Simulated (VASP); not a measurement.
# Si2Mo (I4/mmm) in VASP: single point with PBE

Aim: the single point of Si2Mo with PBE.

All numbers are computed with VASP 6.6.1; they aren't measurements. Logs are shortened: lines on timing, memory, paths and dates and some standing lists are left out, and cuts for length are marked.

## 1. The cell of the first run

It takes space group I4/mmm (No. 139, tetragonal). The conventional cell has a = 3.217 Å, b = 3.217 Å, c = 7.873 Å, α = 90.00°, β = 90.00°, γ = 90.00°. Within 3.5 Å of Mo (site symmetry 4/mmm) lie 10 Si at 2.62 to 2.64 Å and 4 Mo at 3.22 Å. Within 3.4 Å of Si (site symmetry 4mm) lie 9 Si at 2.60 to 3.22 Å and 5 Mo at 2.62 to 2.64 Å.

## 2. Single point, PBE

Input file INCAR:

```
SYSTEM = Si2Mo
PREC = Accurate
ENCUT = 500
EDIFF = 1E-6
ISMEAR = 0
SIGMA = 0.1
LREAL = .FALSE.
LASPH = .TRUE.
NELM = 120
ALGO = Normal
ISIF = 2
LWAVE = .FALSE.
LCHARG = .FALSE.
GGA = PE
NBANDS = 18
GGA_COMPAT = .FALSE.
```

Input file KPOINTS:

```
Automatic mesh
0
G
  18 18 18
  0 0 0
```

Input file POSCAR:

```
Si2Mo
1.0
   -1.6084885428      1.6084885428      3.9366229638
    1.6084885428     -1.6084885428      3.9366229638
    1.6084885428      1.6084885428     -3.9366229638
Mo Si
1 2
Direct
    0.0000000000      0.0000000000      0.0000000000
    0.3350933793      0.3350933793      0.0000000000
    0.6649066207      0.6649066207      0.0000000000
```

Potentials or basis: VASP PAW PBE potentials, release 64 (Mo_sv, Si).

The run is started by

```bash
> cat potpaw_PBE.64/Mo_sv/POTCAR potpaw_PBE.64/Si/POTCAR > POTCAR
> mpirun -np 1 vasp_std > vasp.out
```

OUTCAR:

```text
SYSTEM = Si2Mo
   PREC = Accurate
   ENCUT = 500
   EDIFF = 1E-6
   ISMEAR = 0
   LREAL = .FALSE.
   LASPH = .TRUE.
   NELM = 120
   ISIF = 2
   GGA = PE

 ion  position               nearest neighbor table
   1  0.000  0.000  0.000-   3 2.62   3 2.62   3 2.62   2 2.62   3 2.62   2 2.62   2 2.62   2 2.62
                             2 2.64   3 2.64
   2  0.335  0.335  0.000-   3 2.60   1 2.62   1 2.62   1 2.62   1 2.62   1 2.64   3 2.64   3 2.64
                             3 2.64   3 2.64
   3  0.665  0.665  0.000-   2 2.60   1 2.62   1 2.62   1 2.62   1 2.62   1 2.64   2 2.64   2 2.64
                             2 2.64   2 2.64

  LATTYP: Found a body centered tetragonal cell.
 ALAT       =     3.2169770856
 C/A-ratio  =     2.4474050384

  Lattice vectors:

 A1 = (  -1.6084885428,   1.6084885428,   3.9366229638)
 A2 = (   1.6084885428,  -1.6084885428,   3.9366229638)
 A3 = (   1.6084885428,   1.6084885428,  -3.9366229638)

Analysis of symmetry for initial positions (statically):
=====================================================================
 Subroutine PRICEL returns:
 Original cell was already a primitive cell.

 Routine SETGRP: Setting up the symmetry group for a
 body centered tetragonal supercell.

 Subroutine GETGRP returns: Found 16 space group operations
 (whereof 16 operations were pure point group operations)
 out of a pool of 16 trial point group operations.

The static configuration has the point symmetry D_4h.

Analysis of symmetry for dynamics (positions and initial velocities):
=====================================================================
 Subroutine PRICEL returns:
 Original cell was already a primitive cell.

 Routine SETGRP: Setting up the symmetry group for a
 body centered tetragonal supercell.

 Subroutine GETGRP returns: Found 16 space group operations
 (whereof 16 operations were pure point group operations)
 out of a pool of 16 trial point group operations.

The dynamic configuration has the point symmetry D_4h.

 Subroutine INISYM returns: Found 16 space group operations
 (whereof 16 operations are pure point group operations),
 and found     1 'primitive' translations

----------------------------------------------------------------------------------------

                                     Primitive cell

  volume of cell :      40.7399

  direct lattice vectors                    reciprocal lattice vectors
    -1.608488543  1.608488543  3.936622964     0.000000000  0.310850831  0.127012418
     1.608488543 -1.608488543  3.936622964     0.310850831  0.000000000  0.127012418
     1.608488543  1.608488543 -3.936622964     0.310850831  0.310850831  0.000000000

  length of vectors
     4.546588957  4.546588957  4.546588957     0.335798144  0.335798144  0.439609461

  position of ions in fractional coordinates (direct lattice)
     0.000000000  0.000000000  0.000000000
     0.335093379  0.335093379  0.000000000
     0.664906621  0.664906621  0.000000000

  ion indices of the primitive-cell ions
   primitive index   ion index
                 1           1
                 2           2
                 3           3

----------------------------------------------------------------------------------------

 KPOINTS: Automatic mesh

Automatic generation of k-mesh.
 Grid dimensions read from file:
 generate k-points for:   18   18   18

 Generating k-lattice:

  Cartesian coordinates                     Fractional coordinates (reciprocal lattice)
     0.000000000  0.017269491  0.007056245     0.055555556  0.000000000 -0.000000000
     0.017269491  0.000000000  0.007056245     0.000000000  0.055555556 -0.000000000
     0.017269491  0.017269491  0.000000000     0.000000000  0.000000000  0.055555556

  Length of vectors
     0.018655452  0.018655452  0.024422748

  Shift w.r.t. Gamma in fractional coordinates (k-lattice)
     0.000000000  0.000000000  0.000000000

 Subroutine IBZKPT returns following result:
 ===========================================

 Found    480 irreducible k-points:

 Following reciprocal coordinates:
            Coordinates               Weight
  0.000000  0.000000  0.000000      1.000000
  0.055556 -0.000000  0.000000      8.000000
  0.111111 -0.000000  0.000000      8.000000
  0.166667 -0.000000  0.000000      8.000000
  0.222222 -0.000000  0.000000      8.000000
  0.277778 -0.000000  0.000000      8.000000
[... 16 lines left out ...]
 -0.277778  0.055556 -0.000000     16.000000
 -0.222222  0.055556 -0.000000     16.000000
 [... further k-points ...]
   k-points           NKPTS =    480   k-points in BZ     NKDIM =    480   number of bands    NBANDS=     18
   number of dos      NEDOS =    301   number of ions     NIONS =      3
   total plane-waves  NPLWV =  46656
   dimension x,y,z NGX =    36 NGY =   36 NGZ =   36
   dimension x,y,z NGXF=    72 NGYF=   72 NGZF=   72
   ions per type =               1   2
   NGX,Y,Z   is equivalent  to a cutoff of  13.16, 13.16, 13.16 a.u.
   NGXF,Y,Z  is equivalent  to a cutoff of  26.33, 26.33, 26.33 a.u.
 SYSTEM =  Si2Mo
   PREC   = accura    normal or accurate (medium, high low for compatibility)
   ISTART =      0    job   : 0-new  1-cont  2-samecut
   ICHARG =      2    charge: 1-file 2-atom 10-const
   ISPIN  =      1    spin polarized calculation?
   LNONCOLLINEAR =      F non collinear calculations
   LSORBIT =      F    spin-orbit coupling
   LASPH  =      T    aspherical Exc in radial PAW
   ENCUT  =  500.0 eV  36.75 Ry    6.06 a.u.   8.29  8.29  8.29*2*pi/ulx,y,z
   NELM   =    120;   NELMIN=  2; NELMDL= -5     # of ELM steps
   EDIFF  = 0.1E-05   stopping-criterion for ELM
   LREAL  =      F    real-space projection
   EDIFFG = 0.1E-04   stopping-criterion for IOM
   NSW    =      0    number of steps for IOM
   IBRION =     -1    ionic relax: 0-MD 1-quasi-New 2-CG
   NFREE  =      0    steps in history (QN), initial steepest desc. (CG)
   ISIF   =      2    stress and relaxation
   ISYM   =      2    0-nonsym 1-usesym 2-fastsym
   POTIM  = 0.5000    time-step for ionic-motion
   TEBEG  =    0.0;   TEEND  =   0.0 temperature during run
   PSTRESS=    0.0 pullay stress
   NELECT =      22.0000    total number of electrons
   NUPDOWN=      -1.0000    fix difference up-down
   EMIN   =  10.00;   EMAX   =-10.00  energy-range for DOS
   EFERMI =   0.00;   METHOD = LEGACY
   ISMEAR =     0;   SIGMA  =   0.10  broadening in eV -4-tet -1-fermi 0-gaus
   EFERMI_NEDOS =   21; number of points for ismear=-14 and -15
   IALGO  =     38    algorithm
   IMIX   =      4    mixing-type and parameters
     AMIX     =   0.40;   BMIX     =  1.00
     AMIX_MAG =   1.60;   BMIX_MAG =  1.00
  volume/ion in A,a.u.               =      13.58        91.64
  Fermi-wavevector in a.u.,A,eV,Ry     =   1.333140  2.519270 24.181126  1.777263
  Thomas-Fermi vector in A             =   2.462021
   LORBIT       =      0    0 simple, 1 ext, 2 COOP (PROOUT), +10 PAW based schemes
   GGA     = PE    functional components
   LHFCALC =     F    Hartree Fock is set to
   AEXX    =    0.0000 exact exchange contribution
   IVDW    =     0    specifies the selected vdW correction
   LEPSILON=     F    determine dielectric tensor
   LRPA    =     F    only Hartree local field effects (RPA)
 non-spin polarized calculation
 Gauss-broadening in eV      SIGMA  =   0.10
  energy-cutoff  :      500.00
  volume of cell :       40.74
 maximum number of plane-waves:      1056
 NGX is ok and might be reduce to    36

 number of electron      22.0000000 magnetization

 Free energy of the ion-electron system (eV)
  ---------------------------------------------------
  ext. energy  EPLUGINS =         0.00000000
  ---------------------------------------------------
  free energy    TOTEN  =       -23.26224782 eV

  energy without entropy =      -23.26108908  energy(sigma->0) =      -23.26166845

 E-fermi :  12.0694     XC(G=0): -12.3687

 val. band max:       12.0669861249   @ k =   0.0556   0.0556   0.0000
 cond. band min:      12.0773646007   @ k =  -0.1111  -0.1111   0.0556
 fundamental gap:      0.0103784758
 Fermi energy:        12.0694348621

 k-point     1 :       0.0000    0.0000    0.0000
  band No.  band energies     occupation
      1     -48.6656      2.00000
      2     -22.8066      2.00000
      3     -22.7400      2.00000
      4     -22.7400      2.00000
      5      -1.2501      2.00000
      6       5.7641      2.00000
[... 10 lines left out ...]
     17      17.1188      0.00000
     18      17.1188      0.00000

 k-point     2 :       0.0556   -0.0000    0.0000
  band No.  band energies     occupation
      1     -48.6651      2.00000
      2     -22.8061      2.00000
      3     -22.7475      2.00000
      4     -22.7393      2.00000
      5      -1.1945      2.00000
      6       5.7663      2.00000
[... 10 lines left out ...]
     17      17.1543      0.00000
     18      17.4899      0.00000

 k-point     3 :       0.1111   -0.0000    0.0000
  band No.  band energies     occupation
      1     -48.6635      2.00000
      2     -22.8045      2.00000
      3     -22.7688      2.00000
      4     -22.7373      2.00000
      5      -1.0289      2.00000
      6       5.7618      2.00000
[... 10 lines left out ...]
     17      17.3376      0.00000
     18      18.3014      0.00000

 k-point     4 :       0.1667   -0.0000    0.0000
  band No.  band energies     occupation
      1     -48.6612      2.00000
      2     -22.8031      2.00000
      3     -22.8004      2.00000
      4     -22.7343      2.00000
      5      -0.7571      2.00000
      6       5.7109      2.00000
[... 10 lines left out ...]
     17      17.8301      0.00000
     18      19.3205      0.00000

 k-point     5 :       0.2222   -0.0000    0.0000
  band No.  band energies     occupation
      1     -48.6584      2.00000
      2     -22.8413      2.00000
      3     -22.7989      2.00000
      4     -22.7306      2.00000
      5      -0.3852      2.00000
      6       5.5340      2.00000
[... 10 lines left out ...]
     17      18.5172      0.00000
     18      20.4497      0.00000

 k-point     6 :       0.2778   -0.0000    0.0000
  band No.  band energies     occupation
      1     -48.6554      2.00000
      2     -22.8833      2.00000
      3     -22.7957      2.00000
      4     -22.7266      2.00000
      5       0.0784      2.00000
      6       5.1624      2.00000
[... 10 lines left out ...]
     17      19.0248      0.00000
     18      20.9931      0.00000

 k-point     7 :       0.3333   -0.0000    0.0000
  band No.  band energies     occupation
      1     -48.6526      2.00000
      2     -22.9225      2.00000
      3     -22.7926      2.00000
      4     -22.7228      2.00000
      5       0.6233      2.00000
      6       4.6255      2.00000
[... 10 lines left out ...]
     17      18.9622      0.00000
     18      21.1782      0.00000

 k-point     8 :       0.3889    0.0000    0.0000
  band No.  band energies     occupation
      1     -48.6503      2.00000
      2     -22.9543      2.00000
      3     -22.7901      2.00000
      4     -22.7198      2.00000
      5       1.2363      2.00000
      6       3.9908      2.00000
[... 10 lines left out ...]
     17      18.6544      0.00000
     18      20.2672      0.00000
[... 229 lines left out ...]
     17      18.9241      0.00000
     18      19.5070      0.00000

 k-point    20 :      -0.4444    0.0556   -0.0000
  band No.  band energies     occupation
      1     -48.6483      2.00000
      2     -22.9738      2.00000
      3     -22.7874      2.00000
      4     -22.7248      2.00000
      5       1.8548      2.00000
      6       3.4123      2.00000
[... 10 lines left out ...]
     17      18.9757      0.00000
     18      19.9950      0.00000

 k-point    21 :      -0.3889    0.0556   -0.0000
  band No.  band energies     occupation
      1     -48.6498      2.00000
      2     -22.9532      2.00000
      3     -22.7888      2.00000
      4     -22.7268      2.00000
      5       1.1946      2.00000
      6       4.1043      2.00000
[... 10 lines left out ...]
     17      19.0563      0.00000
     18      20.8291      0.00000

 k-point    22 :      -0.3333    0.0556   -0.0000
  band No.  band energies     occupation
      1     -48.6521      2.00000
      2     -22.9214      2.00000
      3     -22.7911      2.00000
      4     -22.7299      2.00000
      5       0.5897      2.00000
      6       4.7668      2.00000
[... 10 lines left out ...]
     17      19.0980      0.00000
     18      20.4704      0.00000

 k-point    23 :      -0.2778    0.0556   -0.0000
  band No.  band energies     occupation
      1     -48.6550      2.00000
      2     -22.8823      2.00000
      3     -22.7941      2.00000
      4     -22.7337      2.00000
      5       0.0561      2.00000
      6       5.3626      2.00000
[... 10 lines left out ...]
     17      18.8451      0.00000
     18      20.2898      0.00000

 k-point    24 :      -0.2222    0.0556   -0.0000
  band No.  band energies     occupation
      1     -48.6579      2.00000
      2     -22.8404      2.00000
      3     -22.7973      2.00000
      4     -22.7377      2.00000
      5      -0.3940      2.00000
      6       5.7928      2.00000
[... 10 lines left out ...]
     17      18.2119      0.00000
     18      20.4409      0.00000

 [... further k-points ...]

------------------------ aborting loop because EDIFF is reached ----------------------------------------

  FORCE on cell =-STRESS in cart. coord.  units (eV):
  Direction    XX          YY          ZZ          XY          YZ          ZX
  --------------------------------------------------------------------------------------
  -------------------------------------------------------------------------------------
  Total        0.0420531      0.0420531      0.0347700      0.0000000      0.0000000      0.0000000
  in kB        1.6538233      1.6538233      1.3673986      0.0000000      0.0000000      0.0000000
  external PRESSURE =       1.5583484 kB  Pullay stress =       0.0000000 kB

 VOLUME and BASIS-vectors are now :
 -----------------------------------------------------------------------------
  energy-cutoff  :      500.00
  volume of cell :       40.74
      direct lattice vectors                 reciprocal lattice vectors
    -1.608488543  1.608488543  3.936622964     0.000000000  0.310850831  0.127012418
     1.608488543 -1.608488543  3.936622964     0.310850831  0.000000000  0.127012418
     1.608488543  1.608488543 -3.936622964     0.310850831  0.310850831  0.000000000

 POSITION                                       TOTAL-FORCE (eV/Angst)
 -----------------------------------------------------------------------------------
      0.00000      0.00000      0.00000         0.000000      0.000000      0.000000
      0.00000      0.00000      2.63827        -0.000000     -0.000000     -0.003148
      0.00000      0.00000      5.23497        -0.000000     -0.000000      0.003148
 -----------------------------------------------------------------------------------
    total drift:                                0.000000     -0.000000     -0.000000

  FREE ENERGIE OF THE ION-ELECTRON SYSTEM (eV)
  ---------------------------------------------------
  free  energy   TOTEN  =       -23.2622478163 eV

  energy  without entropy=      -23.2610890771  energy(sigma->0) =      -23.26166845
```

Run time: 5 min. Hardware: 1 thread of Intel Xeon (Emerald Rapids), shared host; peak memory 0.45 GiB.

Results:

* Free energy: -23.2622 eV
* Pressure: 0.2 GPa
* Largest force: 0.003 eV/Å
* Band gap on the k mesh: zero (bands 11 and 12 overlap by 0.94 eV)

Forces on the atoms (eV/Å):
```
Mo   0.000  0.000  0.000
Si   0.000  0.000 -0.003
Si   0.000  0.000  0.003
```

Levels at points of the mesh, in eV from the Fermi level:
```csv
k point,band 8,band 9,band 10,band 11,band 12,band 13,band 14,band 15
"(0.00, 0.00, 0.00)",-2.99,-2.58,-2.58,0.36,3.07,3.25,3.47,3.47
"(0.50, 0.00, 0.00)",-4.45,-2.54,-2.52,-0.49,2.21,3.07,3.97,4.17
"(0.50, 0.50, 0.00)",-5.20,-4.39,-2.99,-1.21,2.26,2.67,3.10,3.31
"(0.50, 0.50, 0.50)",-2.15,-0.57,-0.57,-0.48,-0.48,0.49,4.69,4.99
```
